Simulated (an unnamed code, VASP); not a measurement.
# HC6: VASP beside the unnamed code

```
C H
1.0
     4.88891    0.00000    0.00000
    -1.22223    8.78428    0.00000
     0.00000    0.00000   22.74730
C H
12 2
Direct
  0.01936 0.07744 0.17585
  0.51936 0.07744 0.17585
  0.27420 0.09680 0.20595
  0.77420 0.09680 0.20595
  0.28388 0.13552 0.26617
  0.78388 0.13552 0.26617
  0.03862 0.15447 0.29549
  0.53862 0.15447 0.29549
  0.04882 0.19529 0.35836
  0.54882 0.19529 0.35836
  0.30311 0.21243 0.38454
  0.80311 0.21243 0.38454
  0.04882 0.12870 0.51643
  0.04882 0.26187 0.51643
```

Alike in both runs: task single point; functional LDA; k mesh 6 × 3 × 1; occupations gaussian, width 0.1 eV; no spin polarisation.

|  | VASP | unnamed code |
| --- | --- | --- |
| version | VASP 6.6.1 | unnamed code |
| potentials or method | VASP PAW LDA potentials, release 64 (C, H) | scalar-relativistic, plane waves, PAW |
| plane-wave cutoff (eV) | 520 | 420 |
| valence electrons in the cell | 50 | 50 |

```tsv
	VASP	unnamed code	unnamed code less VASP
gap on the k mesh at the Fermi level (eV)	0.08	0.08	-0.002
least direct gap on the mesh (eV)	0.08	0.08	-0.002
rms of the force components (eV/Å)	1.308	1.315	+0.0063
```

The unnamed code warns that its potentials were made for another functional, while VASP's fit it. LDA's correlation is that of Perdew and Zunger in VASP and of Perdew and Wang (1992) in the unnamed code. Atom by atom the forces differ by 0.024 eV/Å (rms over components).

Cost of the runs:

|  | VASP | unnamed code |
| --- | --- | --- |
| wall time | not given | 84 s |
| run on | 1 core | 1 thread |
| processor | Intel Xeon Platinum 8488C (Sapphire Rapids) | Arm Neoverse N1 |
| launch command | `mpirun -np 1 vasp_std > vasp.out` | `dft run input.yaml --threads 1 --pin off --max-ram 3072MiB --backend cpu --events-out ev --progress --plain --runs-dir out` |

Each run was timed once on a host shared with other jobs, which can slow it. A time includes anything else that the run computed. The unnamed code was a development build.
